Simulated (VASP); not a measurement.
# NiH3 (P6/mmm) in VASP: relaxation of cell and atoms with PBE

Aim: the relaxation of cell and atoms of NiH3 with PBE.

Program: VASP 6.6.1. These are calculated values, not measurements. Logs are shortened: lines on timing, memory, paths and dates and some standing lists are left out, and cuts for length are marked.

### Step 1. The cell of the first run

Symmetry: P6/mmm, No. 191, hexagonal system. The conventional cell has a = 2.805 Å, b = 2.805 Å, c = 4.836 Å, α = 90.00°, β = 90.00°, γ = 120.00°. Within 3.7 Å of Ni (site symmetry 6/mmm) lie 24 H at 2.80 to 3.43 Å and 6 Ni at 2.80 Å. Within 1.9 Å of H (site symmetry mmm) lie 4 H at 1.40 Å.

The cell was generated, and may not be a known phase.

### Step 2. Relaxation of cell and atoms, PBE, collinear spin, ferromagnetic start

INCAR reads:

```
SYSTEM = NiH3
PREC = Accurate ; ENCUT = 600
EDIFF = 1E-7 ; ISMEAR = 0
SIGMA = 0.15 ; LREAL = .False.
LASPH = .True. ; NELM = 200
ALGO = Normal ; ISIF = 3
LWAVE = .False. ; LCHARG = .False.
ISPIN = 2 ; MAGMOM = 2 0 0 0
LORBIT = 11 ; LMAXMIX = 4
GGA = PE ; IBRION = 2
NSW = 36 ; EDIFFG = -0.08
GGA_COMPAT = .False. ; NELMIN = 4
```

KPOINTS reads:

```
Automatic mesh
0
Gamma
  6 6 3
  0 0 0
```

POSCAR reads:

```
NiH3
1.0
    2.8049590900      0.0000000000      0.0000000000
   -1.4024795500      2.4291658300      0.0000000000
    0.0000000000      0.0000000000      4.8361325400
Ni H
1 3
Direct
    0.0000000000      0.0000000000      0.0000000000
    0.5000000000      0.0000000000      0.5000000000
    0.0000000000      0.5000000000      0.5000000000
    0.5000000000      0.5000000000      0.5000000000
```

Potentials or basis: VASP PAW PBE potentials, release 64 (Ni, H).

The run is started by

```sh
> cat potpaw_PBE.64/Ni/POTCAR potpaw_PBE.64/H/POTCAR > POTCAR
> mpirun -np 1 vasp_std > vasp.out
```

OUTCAR:

```text
SYSTEM = NiH3
   PREC = Accurate
   ENCUT = 600
   EDIFF = 1E-7
   ISMEAR = 0
   LREAL = .False.
   LASPH = .True.
   NELM = 200
   ISIF = 3
   ISPIN = 2
   LORBIT = 11
   GGA = PE
   IBRION = 2
   NSW = 36
   EDIFFG = -0.08
   NELMIN = 4

 ion  position               nearest neighbor table
   1  0.000  0.000  0.000-
   2  0.500  0.000  0.500-
   3  0.000  0.500  0.500-
   4  0.500  0.500  0.500-

  LATTYP: Found a hexagonal cell.
 ALAT       =     2.8049590900
 C/A-ratio  =     1.7241365684

  Lattice vectors:

 A1 = (   2.8049590900,   0.0000000000,   0.0000000000)
 A2 = (  -1.4024795500,   2.4291658300,   0.0000000000)
 A3 = (   0.0000000000,   0.0000000000,   4.8361325400)

Analysis of symmetry for initial positions (statically):
=====================================================================
 Subroutine PRICEL returns:
 Original cell was already a primitive cell.

 Routine SETGRP: Setting up the symmetry group for a
 hexagonal supercell.

 Subroutine GETGRP returns: Found 24 space group operations
 (whereof 24 operations were pure point group operations)
 out of a pool of 24 trial point group operations.

The static configuration has the point symmetry D_6h.

Analysis of symmetry for dynamics (positions and initial velocities):
=====================================================================
 Subroutine PRICEL returns:
 Original cell was already a primitive cell.

 Routine SETGRP: Setting up the symmetry group for a
 hexagonal supercell.

 Subroutine GETGRP returns: Found 24 space group operations
 (whereof 24 operations were pure point group operations)
 out of a pool of 24 trial point group operations.

The dynamic configuration has the point symmetry D_6h.

Analysis of structural, dynamic, and magnetic symmetry:
=====================================================================
 Subroutine PRICEL returns:
 Original cell was already a primitive cell.

 Routine SETGRP: Setting up the symmetry group for a
 hexagonal supercell.

 Subroutine GETGRP returns: Found 24 space group operations
 (whereof 24 operations were pure point group operations)
 out of a pool of 24 trial point group operations.

The overall configuration has the point symmetry D_6h.

 Subroutine INISYM returns: Found 24 space group operations
 (whereof 24 operations are pure point group operations),
 and found     1 'primitive' translations

----------------------------------------------------------------------------------------

                                     Primitive cell

  volume of cell :      32.9520

  direct lattice vectors                    reciprocal lattice vectors
     2.804959090  0.000000000  0.000000000     0.356511438  0.205831976  0.000000000
    -1.402479550  2.429165830  0.000000000     0.000000000  0.411663950  0.000000000
     0.000000000  0.000000000  4.836132540     0.000000000  0.000000000  0.206776798

  length of vectors
     2.804959090  2.804959094  4.836132540     0.411663950  0.411663950  0.206776798

  position of ions in fractional coordinates (direct lattice)
     0.000000000  0.000000000  0.000000000
     0.500000000  0.000000000  0.500000000
     0.000000000  0.500000000  0.500000000
     0.500000000  0.500000000  0.500000000

  ion indices of the primitive-cell ions
   primitive index   ion index
                 1           1
                 2           2
                 3           3
                 4           4

----------------------------------------------------------------------------------------

 KPOINTS: Automatic mesh

Automatic generation of k-mesh.
 Grid dimensions read from file:
 generate k-points for:    6    6    3

 Generating k-lattice:

  Cartesian coordinates                     Fractional coordinates (reciprocal lattice)
     0.059418573  0.034305329  0.000000000     0.166666667  0.000000000  0.000000000
     0.000000000  0.068610658  0.000000000     0.000000000  0.166666667  0.000000000
     0.000000000  0.000000000  0.068925599     0.000000000  0.000000000  0.333333333

  Length of vectors
     0.068610658  0.068610658  0.068925599

  Shift w.r.t. Gamma in fractional coordinates (k-lattice)
     0.000000000  0.000000000  0.000000000

 Subroutine IBZKPT returns following result:
 ===========================================

 Found     14 irreducible k-points:

 Following reciprocal coordinates:
            Coordinates               Weight
  0.000000  0.000000  0.000000      1.000000
  0.166667  0.000000  0.000000      6.000000
  0.333333  0.000000  0.000000      6.000000
  0.500000  0.000000  0.000000      3.000000
  0.166667  0.166667  0.000000      6.000000
  0.333333  0.166667  0.000000     12.000000
  0.333333  0.333333  0.000000      2.000000
  0.000000  0.000000  0.333333      2.000000
  0.166667  0.000000  0.333333     12.000000
  0.333333  0.000000  0.333333     12.000000
  0.500000  0.000000  0.333333      6.000000
  0.166667  0.166667  0.333333     12.000000
  0.333333  0.166667  0.333333     24.000000
  0.333333  0.333333  0.333333      4.000000
   k-points           NKPTS =     14   k-points in BZ     NKDIM =     14   number of bands    NBANDS=     11
   number of dos      NEDOS =    301   number of ions     NIONS =      4
   total plane-waves  NPLWV =  23040
   dimension x,y,z NGX =    24 NGY =   24 NGZ =   40
   dimension x,y,z NGXF=    48 NGYF=   48 NGZF=   80
   ions per type =               1   3
   NGX,Y,Z   is equivalent  to a cutoff of  14.22, 14.22, 13.75 a.u.
   NGXF,Y,Z  is equivalent  to a cutoff of  28.45, 28.45, 27.50 a.u.
 SYSTEM =  NiH3
   PREC   = accura    normal or accurate (medium, high low for compatibility)
   ISTART =      0    job   : 0-new  1-cont  2-samecut
   ICHARG =      2    charge: 1-file 2-atom 10-const
   ISPIN  =      2    spin polarized calculation?
   LNONCOLLINEAR =      F non collinear calculations
   LSORBIT =      F    spin-orbit coupling
   LASPH  =      T    aspherical Exc in radial PAW
   ENCUT  =  600.0 eV  44.10 Ry    6.64 a.u.   5.60  5.60  9.66*2*pi/ulx,y,z
   NELM   =    200;   NELMIN=  4; NELMDL= -5     # of ELM steps
   EDIFF  = 0.1E-06   stopping-criterion for ELM
   LREAL  =      F    real-space projection
   EDIFFG = -.8E-01   stopping-criterion for IOM
   NSW    =     36    number of steps for IOM
   IBRION =      2    ionic relax: 0-MD 1-quasi-New 2-CG
   NFREE  =      1    steps in history (QN), initial steepest desc. (CG)
   ISIF   =      3    stress and relaxation
   ISYM   =      2    0-nonsym 1-usesym 2-fastsym
   POTIM  = 0.5000    time-step for ionic-motion
   TEBEG  =    0.0;   TEEND  =   0.0 temperature during run
   PSTRESS=    0.0 pullay stress
   NELECT =      13.0000    total number of electrons
   NUPDOWN=      -1.0000    fix difference up-down
   EMIN   =  10.00;   EMAX   =-10.00  energy-range for DOS
   EFERMI =   0.00;   METHOD = LEGACY
   ISMEAR =     0;   SIGMA  =   0.15  broadening in eV -4-tet -1-fermi 0-gaus
   EFERMI_NEDOS =   21; number of points for ismear=-14 and -15
   IALGO  =     38    algorithm
   IMIX   =      4    mixing-type and parameters
     AMIX     =   0.40;   BMIX     =  1.00
     AMIX_MAG =   1.60;   BMIX_MAG =  1.00
  volume/ion in A,a.u.               =       8.24        55.59
  Fermi-wavevector in a.u.,A,eV,Ry     =   1.200684  2.268963 19.614725  1.441642
  Thomas-Fermi vector in A             =   2.336513
   LORBIT       =     11    0 simple, 1 ext, 2 COOP (PROOUT), +10 PAW based schemes
   GGA     = PE    functional components
   LHFCALC =     F    Hartree Fock is set to
   AEXX    =    0.0000 exact exchange contribution
   IVDW    =     0    specifies the selected vdW correction
   LEPSILON=     F    determine dielectric tensor
   LRPA    =     F    only Hartree local field effects (RPA)
 conjugate gradient relaxation of ions
 spin polarized calculation
 Gauss-broadening in eV      SIGMA  =   0.15
  energy-cutoff  :      600.00
  volume of cell :       32.95
 maximum number of plane-waves:      1135
 NGX is ok and might be reduce to    24

--------------------------------------- Ionic step        1  -------------------------------------------

 number of electron      13.0000011 magnetization       0.9123089

 Free energy of the ion-electron system (eV)
  ---------------------------------------------------
  ext. energy  EPLUGINS =         0.00000000
  ---------------------------------------------------
  free energy    TOTEN  =       -11.37651883 eV

  energy without entropy =      -11.34779638  energy(sigma->0) =      -11.36215760

 E-fermi :   2.1580     XC(G=0):  -9.7509

 val. band max:        2.0691301830   @ k =   0.1667   0.1667   0.0000
 cond. band min:       2.1919422999   @ k =   0.3333   0.0000   0.0000
 fundamental gap:      0.1228121169
 Fermi energy:         2.1579612407
[... 898 lines left out ...]
 k-point    14 :       0.3333    0.3333    0.3333
  band No.  band energies     occupation
      1      -0.2156      1.00000
      2      -0.2156      1.00000
      3       1.0561      1.00000
      4       1.0561      1.00000
      5       1.6468      1.00000
      6       1.6468      1.00000
      7       2.5164      1.00000
      8       6.4546      0.00000
      9      11.0315      0.00000
     10      11.0315      0.00000
     11      13.2186      0.00000

[... ionic steps 4 to 9 ...]

--------------------------------------- Ionic step       10  -------------------------------------------

 number of electron      13.0000013 magnetization      -1.0183615

------------------------ aborting loop because EDIFF is reached ----------------------------------------
[... 73 lines left out ...]
 number of electron      12.9999999 magnetization       0.1404203

 number of electron      12.9999999 magnetization      -0.0864014

 Free energy of the ion-electron system (eV)
  ---------------------------------------------------
  ext. energy  EPLUGINS =         0.00000000
  ---------------------------------------------------
  free energy    TOTEN  =       -12.30517639 eV

  energy without entropy =      -12.24589128  energy(sigma->0) =      -12.27553384

 E-fermi :   2.3839     XC(G=0): -10.0247

 val. band max:        2.3783030357   @ k =   0.3333   0.0000   0.3333
 cond. band min:       2.3858921700   @ k =   0.5000   0.0000   0.0000
 fundamental gap:      0.0075891342
 Fermi energy:         2.3839143679
[... 426 lines left out ...]
  FREE ENERGIE OF THE ION-ELECTRON SYSTEM (eV)
  ---------------------------------------------------
  free  energy   TOTEN  =       -12.3051763917 eV

  energy  without entropy=      -12.2458912843  energy(sigma->0) =      -12.27553384

 reached required accuracy - stopping structural energy minimisation

 total charge

# of ion       s       p       d       tot
------------------------------------------
    1        0.548   0.359   8.259   9.166
    2        0.490   0.035   0.000   0.525
    3        0.490   0.035   0.000   0.525
    4        0.490   0.035   0.000   0.525
--------------------------------------------------
tot          2.017   0.464   8.259  10.740

 magnetization (x)

# of ion       s       p       d       tot
------------------------------------------
    1       -0.008  -0.004  -0.040  -0.052
    2       -0.004  -0.001   0.000  -0.004
    3       -0.004  -0.001   0.000  -0.004
    4       -0.004  -0.001   0.000  -0.004
--------------------------------------------------
tot         -0.019  -0.006  -0.040  -0.065
```

It took 4.2 min on 1 thread of Intel Xeon 8481C, shared host; peak memory 0.19 GiB.

Results:

| Property | Result |
| --- | --- |
| Free energy | -12.3052 eV |
| Relaxed volume | 7.12 Å³/atom |
| Relaxed cell | a = 2.384 Å, b = 2.384 Å, c = 5.791 Å, α = 90.00°, β = 90.00°, γ = 120.00° |
| Space group after relaxing (to 0.1 Å) | P6/mmm (No. 191) |
| Energy gained by relaxing | 232.2 meV/atom |
| Ionic steps | 12 |
| Pressure after relaxing | 0.7 GPa |
| Net moment | -0.09 μB per cell |
| Site moments | Ni -0.05; H -0.00 μB |
| Valence electrons inside the program's atomic spheres | Ni 9.17; H 0.53 |

Stress tensor (GPa, compression positive):
```
1.02 0.00 0.00
0.00 1.02 0.00
0.00 0.00 0.12
```

Step by step:
```
step  energy change (eV)  largest force (eV/Å)  pressure (GPa)  volume (Å³)
   1              0.0000                0.0000          -17.27        32.95
   2             -0.5694                0.0000          -12.99        28.86
   3             -0.8981                0.0000           -3.48        25.32
   4              0.0705                0.0000           59.69        18.97
   5             -0.9269                0.0000            0.36        24.51
   6             -0.9313                0.0000            2.67        24.07
   7             -0.9548                0.0000            3.01        24.38
   8             -1.0065                0.0000            4.14        25.27
   9             -1.0193                0.0000            7.66        26.92
  10             -1.0277                0.0000            6.38        26.41
  11             -1.0462                0.0000            4.52        27.13
  12             -0.9287                0.0000            0.72        28.50
```

Final structure:
```xyz
4
Lattice="2.3838 0.0000 0.0000 -1.1919 2.0645 0.0000 0.0000 0.0000 5.7912" Properties=species:S:1:pos:R:3 pbc="T T T"
Ni    0.0000    0.0000    0.0000
H     1.1919    0.0000    2.8956
H    -0.5960    1.0322    2.8956
H     0.5960    1.0322    2.8956
```

Levels at points of the mesh, in eV from the Fermi level:
Spin up:
| k point | band 4 | band 5 | band 6 | band 7 | band 8 | band 9 |
| --- | --- | --- | --- | --- | --- | --- |
| (0.00, 0.00, 0.00) | -1.42 | -1.08 | -0.07 | 0.01 | 0.01 | 10.88 |
| (0.50, 0.00, 0.00) | -2.16 | -0.34 | 0.00 | 0.54 | 3.01 | 8.12 |
Spin down:
| k point | band 3 | band 4 | band 5 | band 6 | band 7 | band 8 | band 9 | band 10 |
| --- | --- | --- | --- | --- | --- | --- | --- | --- |
| (0.00, 0.00, 0.00) | -1.58 | -1.58 | -1.31 | -0.11 | 0.20 | 0.20 | 10.86 | 12.71 |
| (0.50, 0.00, 0.00) | -2.57 | -2.01 | -0.26 | -0.16 | 0.37 | 2.98 | 8.05 | 8.71 |

Caveat: the k points lie up to 0.51 Å⁻¹ apart in the final cell; a cell axis changed by over 15 % at a fixed basis, so the end point is rough.
